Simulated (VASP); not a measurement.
# AgIr (Fm-3m) in VASP: single point with PBEsol

Aim: the single point of AgIr with PBEsol.

All numbers are computed with VASP 6.6.1; they aren't measurements. Logs are shortened: lines on timing, memory, paths and dates and some standing lists are left out, and cuts for length are marked.

## Step 1: The cell of the first run

It takes space group Fm-3m (No. 225, cubic). Conventional cell: a = 4.816 Å, b = 4.816 Å, c = 4.816 Å, α = 90.00°, β = 90.00°, γ = 90.00°. Ag (site symmetry m-3m) has 6 Ir at 2.41 Å within 3.2 Å. Ir (site symmetry m-3m) has 6 Ag at 2.41 Å within 3.2 Å.

## Step 2: Single point, PBEsol

Input file INCAR:

```
  PREC = Accurate
  ENCUT = 500
  EDIFF = 1E-6
  ISMEAR = -1
  SIGMA = 0.1
  LREAL = F
  LASPH = T
  NELM = 120
  ALGO = Normal
  ISIF = 2
  LWAVE = F
  LCHARG = T
  GGA = PS
  LELF = T
  LVHAR = T
  NBANDS = 17
  GGA_COMPAT = F
```

Input file KPOINTS:

```
regular mesh
0
Gamma
  12 12 12
```

Input file POSCAR:

```
AgIr
1.0
    0.0000000000      2.4077618400      2.4077618400
    2.4077618400      0.0000000000      2.4077618400
    2.4077618400      2.4077618400      0.0000000000
Ag Ir
1 1
Direct
    0.0000000000      0.0000000000      0.0000000000
    0.5000000000      0.5000000000      0.5000000000
```

Potentials or basis: VASP PAW PBE potentials, release 64 (Ag, Ir).

Command:

```bash
$ cat potpaw_PBE.64/Ag/POTCAR potpaw_PBE.64/Ir/POTCAR > POTCAR
$ mpirun -np 1 vasp_std > vasp.out
```

OUTCAR:

```text
PREC = Accurate
   ENCUT = 500
   EDIFF = 1E-6
   ISMEAR = -1
   LREAL = F
   LASPH = T
   NELM = 120
   ISIF = 2
   GGA = PS

 ion  position               nearest neighbor table
   1  0.000  0.000  0.000-   2 2.41   2 2.41   2 2.41   2 2.41   2 2.41   2 2.41
   2  0.500  0.500  0.500-   1 2.41   1 2.41   1 2.41   1 2.41   1 2.41   1 2.41

  LATTYP: Found a face centered cubic cell.
 ALAT       =     4.8155236800

  Lattice vectors:

 A1 = (   0.0000000000,   2.4077618400,   2.4077618400)
 A2 = (   2.4077618400,   0.0000000000,   2.4077618400)
 A3 = (   2.4077618400,   2.4077618400,   0.0000000000)

Analysis of symmetry for initial positions (statically):
=====================================================================
 Subroutine PRICEL returns:
 Original cell was already a primitive cell.

 Routine SETGRP: Setting up the symmetry group for a
 face centered cubic supercell.

 Subroutine GETGRP returns: Found 48 space group operations
 (whereof 48 operations were pure point group operations)
 out of a pool of 48 trial point group operations.

The static configuration has the point symmetry O_h .

Analysis of symmetry for dynamics (positions and initial velocities):
=====================================================================
 Subroutine PRICEL returns:
 Original cell was already a primitive cell.

 Routine SETGRP: Setting up the symmetry group for a
 face centered cubic supercell.

 Subroutine GETGRP returns: Found 48 space group operations
 (whereof 48 operations were pure point group operations)
 out of a pool of 48 trial point group operations.

The dynamic configuration has the point symmetry O_h .

 Subroutine INISYM returns: Found 48 space group operations
 (whereof 48 operations are pure point group operations),
 and found     1 'primitive' translations

----------------------------------------------------------------------------------------

                                     Primitive cell

  volume of cell :      27.9171

  direct lattice vectors                    reciprocal lattice vectors
     0.000000000  2.407761840  2.407761840    -0.207661735  0.207661735  0.207661735
     2.407761840  0.000000000  2.407761840     0.207661735 -0.207661735  0.207661735
     2.407761840  2.407761840  0.000000000     0.207661735  0.207661735 -0.207661735

  length of vectors
     3.405089449  3.405089449  3.405089449     0.359680675  0.359680675  0.359680675

  position of ions in fractional coordinates (direct lattice)
     0.000000000  0.000000000  0.000000000
     0.500000000  0.500000000  0.500000000

  ion indices of the primitive-cell ions
   primitive index   ion index
                 1           1
                 2           2

----------------------------------------------------------------------------------------

 KPOINTS: regular mesh

Automatic generation of k-mesh.
 Grid dimensions read from file:
 generate k-points for:   12   12   12

 Generating k-lattice:

  Cartesian coordinates                     Fractional coordinates (reciprocal lattice)
    -0.017305145  0.017305145  0.017305145     0.083333333  0.000000000  0.000000000
     0.017305145 -0.017305145  0.017305145     0.000000000  0.083333333  0.000000000
     0.017305145  0.017305145 -0.017305145     0.000000000  0.000000000  0.083333333

  Length of vectors
     0.029973390  0.029973390  0.029973390

  Shift w.r.t. Gamma in fractional coordinates (k-lattice)
     0.000000000  0.000000000  0.000000000

 Subroutine IBZKPT returns following result:
 ===========================================

 Found     72 irreducible k-points:

 Following reciprocal coordinates:
            Coordinates               Weight
  0.000000  0.000000  0.000000      1.000000
  0.083333  0.000000  0.000000      8.000000
  0.166667  0.000000  0.000000      8.000000
  0.250000  0.000000  0.000000      8.000000
  0.333333  0.000000  0.000000      8.000000
  0.416667  0.000000  0.000000      8.000000
[... 16 lines left out ...]
  0.500000  0.166667  0.000000     24.000000
 -0.416667  0.166667  0.000000     24.000000
 [... further k-points ...]
   k-points           NKPTS =     72   k-points in BZ     NKDIM =     72   number of bands    NBANDS=     17
   number of dos      NEDOS =    301   number of ions     NIONS =      2
   total plane-waves  NPLWV =  21952
   dimension x,y,z NGX =    28 NGY =   28 NGZ =   28
   dimension x,y,z NGXF=    56 NGYF=   56 NGZF=   56
   ions per type =               1   1
   NGX,Y,Z   is equivalent  to a cutoff of  13.67, 13.67, 13.67 a.u.
   NGXF,Y,Z  is equivalent  to a cutoff of  27.34, 27.34, 27.34 a.u.
 SYSTEM =  unknown system
   PREC   = accura    normal or accurate (medium, high low for compatibility)
   ISTART =      0    job   : 0-new  1-cont  2-samecut
   ICHARG =      2    charge: 1-file 2-atom 10-const
   ISPIN  =      1    spin polarized calculation?
   LNONCOLLINEAR =      F non collinear calculations
   LSORBIT =      F    spin-orbit coupling
   LASPH  =      T    aspherical Exc in radial PAW
   ENCUT  =  500.0 eV  36.75 Ry    6.06 a.u.   6.21  6.21  6.21*2*pi/ulx,y,z
   NELM   =    120;   NELMIN=  2; NELMDL= -5     # of ELM steps
   EDIFF  = 0.1E-05   stopping-criterion for ELM
   LREAL  =      F    real-space projection
   EDIFFG = 0.1E-04   stopping-criterion for IOM
   NSW    =      0    number of steps for IOM
   IBRION =     -1    ionic relax: 0-MD 1-quasi-New 2-CG
   NFREE  =      0    steps in history (QN), initial steepest desc. (CG)
   ISIF   =      2    stress and relaxation
   ISYM   =      2    0-nonsym 1-usesym 2-fastsym
   POTIM  = 0.5000    time-step for ionic-motion
   TEBEG  =    0.0;   TEEND  =   0.0 temperature during run
   PSTRESS=    0.0 pullay stress
   NELECT =      20.0000    total number of electrons
   NUPDOWN=      -1.0000    fix difference up-down
   EMIN   =  10.00;   EMAX   =-10.00  energy-range for DOS
   EFERMI =   0.00;   METHOD = LEGACY
   ISMEAR =    -1;   SIGMA  =   0.10  broadening in eV -4-tet -1-fermi 0-gaus
   EFERMI_NEDOS =   21; number of points for ismear=-14 and -15
   IALGO  =     38    algorithm
   IMIX   =      4    mixing-type and parameters
     AMIX     =   0.40;   BMIX     =  1.00
     AMIX_MAG =   1.60;   BMIX_MAG =  1.00
  volume/ion in A,a.u.               =      13.96        94.20
  Fermi-wavevector in a.u.,A,eV,Ry     =   1.464855  2.768175 29.195384  2.145800
  Thomas-Fermi vector in A             =   2.580781
   LORBIT       =      0    0 simple, 1 ext, 2 COOP (PROOUT), +10 PAW based schemes
   GGA     = PS    functional components
   LHFCALC =     F    Hartree Fock is set to
   AEXX    =    0.0000 exact exchange contribution
   IVDW    =     0    specifies the selected vdW correction
   LEPSILON=     F    determine dielectric tensor
   LRPA    =     F    only Hartree local field effects (RPA)
 non-spin polarized calculation
  energy-cutoff  :      500.00
  volume of cell :       27.92
 maximum number of plane-waves:       725
 NGX is ok and might be reduce to    28

 number of electron      19.9999998 magnetization

 Free energy of the ion-electron system (eV)
  ---------------------------------------------------
  ext. energy  EPLUGINS =         0.00000000
  ---------------------------------------------------
  free energy    TOTEN  =        -8.83510790 eV

  energy without entropy =       -8.75590901  energy(sigma->0) =       -8.79550845

 E-fermi :  10.2578     XC(G=0): -13.8071

 val. band max:       10.2578211207   @ k =   0.1667   0.0833   0.0000
 cond. band min:      10.2622236190   @ k =   0.5000   0.2500   0.0833
 fundamental gap:      0.0044024984
 Fermi energy:        10.2578322868

 k-point     1 :       0.0000    0.0000    0.0000
  band No.  band energies     occupation
      1       0.6736      2.00000
      2       2.3631      2.00000
      3       2.3631      2.00000
      4       3.2155      2.00000
      5       3.2155      2.00000
      6       3.2155      2.00000
[... 9 lines left out ...]
     16      27.9459      0.00000
     17      27.9459      0.00000

 k-point     2 :       0.0833    0.0000    0.0000
  band No.  band energies     occupation
      1       0.8547      2.00000
      2       2.4569      2.00000
      3       2.4569      2.00000
      4       3.2326      2.00000
      5       3.3030      2.00000
      6       3.3030      2.00000
[... 9 lines left out ...]
     16      27.3598      0.00000
     17      27.7529      0.00000

 k-point     3 :       0.1667    0.0000    0.0000
  band No.  band energies     occupation
      1       1.3831      2.00000
      2       2.7325      2.00000
      3       2.7325      2.00000
      4       3.2922      2.00000
      5       3.5568      2.00000
      6       3.5568      2.00000
[... 9 lines left out ...]
     16      26.4568      0.00000
     17      27.2591      0.00000

 k-point     4 :       0.2500    0.0000    0.0000
  band No.  band energies     occupation
      1       2.2032      2.00000
      2       3.1686      2.00000
      3       3.1686      2.00000
      4       3.4142      2.00000
      5       3.9504      2.00000
      6       3.9504      2.00000
[... 9 lines left out ...]
     16      25.8634      0.00000
     17      26.7336      0.00000
[... 343 lines left out ...]
      1       3.1225      2.00000
      2       3.2413      2.00000
      3       3.4650      2.00000
      4       4.4621      2.00000
      5       5.0353      2.00000
      6       5.5639      2.00000
[... 9 lines left out ...]
     16      28.2318      0.00000
     17      28.3433      0.00000

 k-point    23 :       0.5000    0.1667    0.0000
  band No.  band energies     occupation
      1       3.4477      2.00000
      2       3.7628      2.00000
      3       3.9932      2.00000
      4       4.3303      2.00000
      5       5.2304      2.00000
      6       6.0807      2.00000
[... 9 lines left out ...]
     16      27.8699      0.00000
     17      28.7510      0.00000

 k-point    24 :      -0.4167    0.1667    0.0000
  band No.  band energies     occupation
      1       3.6045      2.00000
      2       3.7790      2.00000
      3       4.1467      2.00000
      4       4.4181      2.00000
      5       5.1372      2.00000
      6       6.2474      2.00000
[... 9 lines left out ...]
     16      27.2499      0.00000
     17      28.8919      0.00000

 [... further k-points ...]

------------------------ aborting loop because EDIFF is reached ----------------------------------------

  FORCE on cell =-STRESS in cart. coord.  units (eV):
  Direction    XX          YY          ZZ          XY          YZ          ZX
  --------------------------------------------------------------------------------------
  -------------------------------------------------------------------------------------
  Total       12.1130934     12.1130934     12.1130934     -0.0000000      0.0000000     -0.0000000
  in kB      695.1764820    695.1764820    695.1764820     -0.0000000      0.0000000     -0.0000000
  external PRESSURE =     695.1764820 kB  Pullay stress =       0.0000000 kB

 VOLUME and BASIS-vectors are now :
 -----------------------------------------------------------------------------
  energy-cutoff  :      500.00
  volume of cell :       27.92
      direct lattice vectors                 reciprocal lattice vectors
     0.000000000  2.407761840  2.407761840    -0.207661735  0.207661735  0.207661735
     2.407761840  0.000000000  2.407761840     0.207661735 -0.207661735  0.207661735
     2.407761840  2.407761840  0.000000000     0.207661735  0.207661735 -0.207661735

 POSITION                                       TOTAL-FORCE (eV/Angst)
 -----------------------------------------------------------------------------------
      0.00000      0.00000      0.00000         0.000000      0.000000      0.000000
      2.40776      2.40776      2.40776         0.000000     -0.000000     -0.000000
 -----------------------------------------------------------------------------------
    total drift:                                0.000000      0.000000      0.000000

  FREE ENERGIE OF THE ION-ELECTRON SYSTEM (eV)
  ---------------------------------------------------
  free  energy   TOTEN  =        -8.8351078984 eV

  energy  without entropy=       -8.7559090107  energy(sigma->0) =       -8.79550845
```

It took 30 s on 1 thread of Intel Xeon 8481C, shared host; peak memory 0.19 GiB.

Results:

```yaml
Free_energy: -8.8351 eV
Pressure: 69.5 GPa
Band_gap_on_the_k_mesh: zero (bands 10 and 11 overlap by 3.24 eV)
```

Caveat: the cell stands under pressure; the PAW data sets were made with another functional, which shifts forces and pressure a little; spin-orbit coupling is left out, which moves the levels of the heavy elements.
